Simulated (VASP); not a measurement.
# Zn in VASP: single point with PBEsol

Aim: the single point of Zn with PBEsol.

Everything below comes from runs of VASP 6.6.1. Logs are shortened: lines on timing, memory, paths and dates and some standing lists are left out, and cuts for length are marked.

## Step 1: The cell of the first run

The cell holds a slab with vacuum, 14 atoms: a = 2.593 Å, b = 5.539 Å, c = 27.585 Å, α = 90.00°, β = 90.00°, γ = 103.53°.

## Step 2: Single point, PBEsol

INCAR

```
PREC = Accurate ; ENCUT = 520
EDIFF = 1E-6 ; ISMEAR = 0
SIGMA = 0.1 ; LREAL = False
LASPH = True ; NELM = 60
ALGO = Normal ; ISIF = 2
LWAVE = False ; LCHARG = False
LDIPOL = True ; IDIPOL = 3
DIPOL = 0.5 0.5 0.500 ; GGA = PS
ISYM = 0 ; NBANDS = 97
LUSENCCL = False
```

KPOINTS

```
regular mesh
0
Gamma
  14 7 1
```

POSCAR

```
Zn
1.0
    2.5926808029      0.0000000000      0.0000000000
   -1.2963404015      5.3854597076      0.0000000000
    0.0000000000      0.0000000000     27.5853708429
Zn
14
Direct
    0.7481264861      0.4962529721      0.2718832400
    0.0126119550      0.0252239100      0.2842138756
    0.3350392997      0.6700785995      0.3458670540
    0.5995247687      0.1990495374      0.3581976897
    0.9219521134      0.8439042268      0.4198508681
    0.1864375824      0.3728751647      0.4321815038
    0.5088649271      0.0177298542      0.4938346822
    0.7733503960      0.5467007921      0.5061653178
    0.0957777408      0.1915554816      0.5678184962
    0.3602632097      0.7205264195      0.5801491319
    0.6826905545      0.3653811089      0.6418023103
    0.9471760234      0.8943520468      0.6541329460
    0.2696033681      0.5392067363      0.7157861244
    0.5340888371      0.0681776742      0.7281167600
```

Potentials or basis: VASP PAW PBE potentials, release 64 (Zn).

Run with:

```
$ cat potpaw_PBE.64/Zn/POTCAR > POTCAR
$ mpirun -np 1 vasp_std > vasp.out
```

OUTCAR:

```text
PREC = Accurate
   ENCUT = 520
   EDIFF = 1E-6
   ISMEAR = 0
   LREAL = False
   LASPH = True
   NELM = 60
   ISIF = 2
   GGA = PS
   ISYM = 0

 ion  position               nearest neighbor table
   1  0.748  0.496  0.272-   3 2.59   3 2.59   4 2.87   2 2.87   2 2.87   2 2.87
   2  0.013  0.025  0.284-   4 2.59   4 2.59   1 2.87   1 2.87   1 2.87   3 2.87   3 2.87
   3  0.335  0.670  0.346-   1 2.59   1 2.59   5 2.59   5 2.59   4 2.87   2 2.87   2 2.87   4 2.87
                             4 2.87   6 2.87
   4  0.600  0.199  0.358-   6 2.59   6 2.59   2 2.59   2 2.59   1 2.87   3 2.87   3 2.87   3 2.87
                             5 2.87   5 2.87
   5  0.922  0.844  0.420-   3 2.59   3 2.59   7 2.59   7 2.59   8 2.87   6 2.87   6 2.87   6 2.87
                             4 2.87   4 2.87
   6  0.186  0.373  0.432-   8 2.59   8 2.59   4 2.59   4 2.59   5 2.87   7 2.87   7 2.87   5 2.87
                             5 2.87   3 2.87
   7  0.509  0.018  0.494-   9 2.59   9 2.59   5 2.59   5 2.59  10 2.87   8 2.87   8 2.87   8 2.87
                             6 2.87   6 2.87
   8  0.773  0.547  0.506-   6 2.59   6 2.59  10 2.59  10 2.59   5 2.87   7 2.87   7 2.87   7 2.87
                             9 2.87   9 2.87
   9  0.096  0.192  0.568-   7 2.59   7 2.59  11 2.59  11 2.59   8 2.87  10 2.87  10 2.87   8 2.87
                            10 2.87  12 2.87
  10  0.360  0.721  0.580-  12 2.59  12 2.59   8 2.59   8 2.59   7 2.87   9 2.87   9 2.87   9 2.87
                            11 2.87  11 2.87
  11  0.683  0.365  0.642-   9 2.59  13 2.59   9 2.59  13 2.59  14 2.87  12 2.87  12 2.87  12 2.87
                            10 2.87  10 2.87
  12  0.947  0.894  0.654-  14 2.59  14 2.59  10 2.59  10 2.59  13 2.87  11 2.87  13 2.87  11 2.87
                            11 2.87   9 2.87
  13  0.270  0.539  0.716-  11 2.59  11 2.59  14 2.87  14 2.87  14 2.87  12 2.87  12 2.87
  14  0.534  0.068  0.728-  12 2.59  12 2.59  11 2.87  13 2.87  13 2.87  13 2.87

IMPORTANT INFORMATION: All symmetrisations will be switched off!
NOSYMM: (Re-)initialisation of all symmetry stuff for point group C_1.

----------------------------------------------------------------------------------------

                                     Primitive cell

  volume of cell :     385.1684

  direct lattice vectors                    reciprocal lattice vectors
     2.592680803  0.000000000  0.000000000     0.385701163  0.092842585 -0.000000000
    -1.296340401  5.385459708  0.000000000     0.000000000  0.185685170  0.000000000
     0.000000000  0.000000000 27.585370843     0.000000000 -0.000000000  0.036251099

  length of vectors
     2.592680803  5.539284674 27.585370843     0.396717951  0.185685170  0.036251099

  position of ions in fractional coordinates (direct lattice)
     0.748126486  0.496252972  0.271883240
     0.012611955  0.025223910  0.284213876
     0.335039300  0.670078600  0.345867054
     0.599524769  0.199049537  0.358197690
     0.921952113  0.843904227  0.419850868
     0.186437582  0.372875165  0.432181504
     0.508864927  0.017729854  0.493834682
     0.773350396  0.546700792  0.506165318
     0.095777741  0.191555482  0.567818496
     0.360263210  0.720526419  0.580149132
     0.682690554  0.365381109  0.641802310
     0.947176023  0.894352047  0.654132946
     0.269603368  0.539206736  0.715786124
     0.534088837  0.068177674  0.728116760

  ion indices of the primitive-cell ions
   primitive index   ion index
                 1           1
                 2           2
                 3           3
                 4           4
                 5           5
                 6           6
                 7           7
                 8           8
                 9           9
                10          10
                11          11
                12          12
                13          13
                14          14

----------------------------------------------------------------------------------------

 KPOINTS: regular mesh

Automatic generation of k-mesh.
 Grid dimensions read from file:
 generate k-points for:   14    7    1

 Generating k-lattice:

  Cartesian coordinates                     Fractional coordinates (reciprocal lattice)
     0.027550083  0.006631613 -0.000000000     0.071428571  0.000000000  0.000000000
     0.000000000  0.026526453  0.000000000     0.000000000  0.142857143  0.000000000
     0.000000000 -0.000000000  0.036251099     0.000000000  0.000000000  1.000000000

  Length of vectors
     0.028336996  0.026526453  0.036251099

  Shift w.r.t. Gamma in fractional coordinates (k-lattice)
     0.000000000  0.000000000  0.000000000
[... 32 lines left out ...]
  0.142857  0.000000  0.000000      2.000000
  0.214286  0.000000  0.000000      2.000000
  0.285714  0.000000  0.000000      2.000000
  0.357143  0.000000  0.000000      2.000000
[... 16 lines left out ...]
  0.000000  0.285714  0.000000      2.000000
  0.071429  0.285714  0.000000      2.000000
 [... further k-points ...]
   k-points           NKPTS =     50   k-points in BZ     NKDIM =     50   number of bands    NBANDS=     97
   number of dos      NEDOS =    301   number of ions     NIONS =     14
   total plane-waves  NPLWV = 176400
   dimension x,y,z NGX =    20 NGY =   42 NGZ =  210
   dimension x,y,z NGXF=    40 NGYF=   84 NGZF=  420
   ions per type =              14
   NGX,Y,Z   is equivalent  to a cutoff of  12.82, 12.61, 12.66 a.u.
   NGXF,Y,Z  is equivalent  to a cutoff of  25.65, 25.21, 25.31 a.u.
 SYSTEM =  unknown system
   PREC   = accura    normal or accurate (medium, high low for compatibility)
   ISTART =      0    job   : 0-new  1-cont  2-samecut
   ICHARG =      2    charge: 1-file 2-atom 10-const
   ISPIN  =      1    spin polarized calculation?
   LNONCOLLINEAR =      F non collinear calculations
   LSORBIT =      F    spin-orbit coupling
   LASPH  =      T    aspherical Exc in radial PAW
   ENCUT  =  520.0 eV  38.22 Ry    6.18 a.u.   4.82 10.30 51.29*2*pi/ulx,y,z
   NELM   =     60;   NELMIN=  2; NELMDL= -5     # of ELM steps
   EDIFF  = 0.1E-05   stopping-criterion for ELM
   LREAL  =      F    real-space projection
   EDIFFG = 0.1E-04   stopping-criterion for IOM
   NSW    =      0    number of steps for IOM
   IBRION =     -1    ionic relax: 0-MD 1-quasi-New 2-CG
   NFREE  =      0    steps in history (QN), initial steepest desc. (CG)
   ISIF   =      2    stress and relaxation
   ISYM   =      0    0-nonsym 1-usesym 2-fastsym
   POTIM  = 0.5000    time-step for ionic-motion
   TEBEG  =    0.0;   TEEND  =   0.0 temperature during run
   PSTRESS=    0.0 pullay stress
   NELECT =     168.0000    total number of electrons
   NUPDOWN=      -1.0000    fix difference up-down
   EMIN   =  10.00;   EMAX   =-10.00  energy-range for DOS
   EFERMI =   0.00;   METHOD = LEGACY
   ISMEAR =     0;   SIGMA  =   0.10  broadening in eV -4-tet -1-fermi 0-gaus
   EFERMI_NEDOS =   21; number of points for ismear=-14 and -15
   IALGO  =     38    algorithm
   IMIX   =      4    mixing-type and parameters
     AMIX     =   0.40;   BMIX     =  1.00
     AMIX_MAG =   1.60;   BMIX_MAG =  1.00
  volume/ion in A,a.u.               =      27.51       185.66
  Fermi-wavevector in a.u.,A,eV,Ry     =   1.241541  2.346172 20.972345  1.541424
  Thomas-Fermi vector in A             =   2.375934
   LORBIT       =      0    0 simple, 1 ext, 2 COOP (PROOUT), +10 PAW based schemes
   GGA     = PS    functional components
   LHFCALC =     F    Hartree Fock is set to
   AEXX    =    0.0000 exact exchange contribution
   IVDW    =     0    specifies the selected vdW correction
   LEPSILON=     F    determine dielectric tensor
   LRPA    =     F    only Hartree local field effects (RPA)
 non-spin polarized calculation
 Gauss-broadening in eV      SIGMA  =   0.10
  energy-cutoff  :      520.00
  volume of cell :      385.17
 maximum number of plane-waves:     10416
   NGX =  9   NGY = 21   NGZ =103

 dipolmoment           0.000000      0.000000      0.000168 electrons x Angstroem

 number of electron     168.0000005 magnetization

 dipolmoment           0.000000      0.000000     -0.000010 electrons x Angstroem

 Free energy of the ion-electron system (eV)
  ---------------------------------------------------
  ext. energy  EPLUGINS =         0.00000000
  ---------------------------------------------------
  free energy    TOTEN  =       -20.22443861 eV

  energy without entropy =      -20.19799383  energy(sigma->0) =      -20.21121622

 E-fermi :  -0.4403     XC(G=0):  -6.8989

 val. band max:       -0.4429712456   @ k =   0.5000   0.0000   0.0000
 cond. band min:      -0.4396396688   @ k =  -0.3571   0.2857   0.0000
 fundamental gap:      0.0033315769
 Fermi energy:        -0.4402723847

 k-point     1 :       0.0000    0.0000    0.0000
  band No.  band energies     occupation
      1     -11.1479      2.00000
      2     -10.6258      2.00000
      3      -9.8349      2.00000
      4      -9.2367      2.00000
      5      -9.1248      2.00000
      6      -9.0372      2.00000
[... 2365 lines left out ...]
     95       4.3992      0.00000
     96       4.4677      0.00000

 [... further k-points ...]

 [bands above 96 left out]

------------------------ aborting loop because EDIFF is reached ----------------------------------------

 vacuum level on the upper side and lower side of the slab       (xc-potential included)        -0.007        -0.007

  FORCE on cell =-STRESS in cart. coord.  units (eV):
  Direction    XX          YY          ZZ          XY          YZ          ZX
  --------------------------------------------------------------------------------------
  -------------------------------------------------------------------------------------
  Total       -1.9417945     -4.7962880      3.8197268     -0.0508132      1.6225672      0.0198884
  in kB       -8.0772437    -19.9510233     15.8888411     -0.2113665      6.7493602      0.0827296
  external PRESSURE =      -4.0464753 kB  Pullay stress =       0.0000000 kB

 VOLUME and BASIS-vectors are now :
 -----------------------------------------------------------------------------
  energy-cutoff  :      520.00
  volume of cell :      385.17
      direct lattice vectors                 reciprocal lattice vectors
     2.592680803  0.000000000  0.000000000     0.385701163  0.092842585 -0.000000000
    -1.296340401  5.385459708  0.000000000     0.000000000  0.185685170  0.000000000
     0.000000000  0.000000000 27.585370843     0.000000000 -0.000000000  0.036251099

 POSITION                                       TOTAL-FORCE (eV/Angst)
 -----------------------------------------------------------------------------------
      1.29634      2.67255      7.50000        -0.001846     -0.305189     -0.201194
     -0.00000      0.13584      7.84015         0.000555      0.071851     -0.243832
     -0.00000      3.60868      9.54087         0.000352      0.035463     -0.018939
      1.29634      1.07197      9.88102         0.001021      0.129072      0.198189
      1.29634      4.54481     11.58174        -0.001843     -0.016254     -0.020175
      0.00000      2.00810     11.92189        -0.000472      0.029523      0.118741
      1.29634      0.09548     13.62261        -0.002872      0.022527     -0.026372
      1.29634      2.94424     13.96276         0.002520     -0.023027      0.025890
     -0.00000      1.03161     15.66348         0.001084     -0.027884     -0.118668
     -0.00000      3.88037     16.00363         0.002037      0.015474      0.021069
      1.29634      1.96775     17.70435        -0.002164     -0.130447     -0.198179
      1.29634      4.81650     18.04450        -0.000290     -0.033189      0.017914
     -0.00000      2.90388     19.74523         0.000320     -0.070184      0.243989
      1.29634      0.36717     20.08537         0.001599      0.302265      0.201568
 -----------------------------------------------------------------------------------
    total drift:                                0.001751     -0.000101     -0.000285

  FREE ENERGIE OF THE ION-ELECTRON SYSTEM (eV)
  ---------------------------------------------------
  free  energy   TOTEN  =       -20.2244386121 eV

  energy  without entropy=      -20.1979938321  energy(sigma->0) =      -20.21121622

 vacuum level on the upper side and lower side of the slab         4.094         4.094
```

Wall time 3.1 min (1 × NVIDIA H100 80GB with 1 thread of Intel Xeon 8481C, shared host); peak memory 2.1 GiB.

What came out:

```yaml
Free_energy: -20.2244 eV
Largest_force: 0.366 eV/Å
Band_gap_on_the_k_mesh: zero (bands 84 and 85 overlap by 3.09 eV)
```

Forces on the atoms (eV/Å):
```
Zn  -0.002 -0.305 -0.201
Zn   0.001  0.072 -0.244
Zn   0.000  0.035 -0.019
Zn   0.001  0.129  0.198
Zn  -0.002 -0.016 -0.020
Zn   0.000  0.030  0.119
Zn  -0.003  0.023 -0.026
Zn   0.003 -0.023  0.026
Zn   0.001 -0.028 -0.119
Zn   0.002  0.015  0.021
Zn  -0.002 -0.130 -0.198
Zn   0.000 -0.033  0.018
Zn   0.000 -0.070  0.244
Zn   0.002  0.302  0.202
```

Levels at points of the mesh, in eV from the Fermi level:
```csv
k point,band 81,band 82,band 83,band 84,band 85,band 86,band 87,band 88
"(0.00, 0.00, 0.00)",-3.34,-3.18,-2.54,-2.29,-2.01,-1.34,-0.84,-0.28
"(0.50, 0.00, 0.00)",-1.03,-0.48,-0.23,0.00,0.71,0.77,1.40,1.55
```

Caveat: the PAW data sets were made with another functional, which shifts forces and pressure a little.
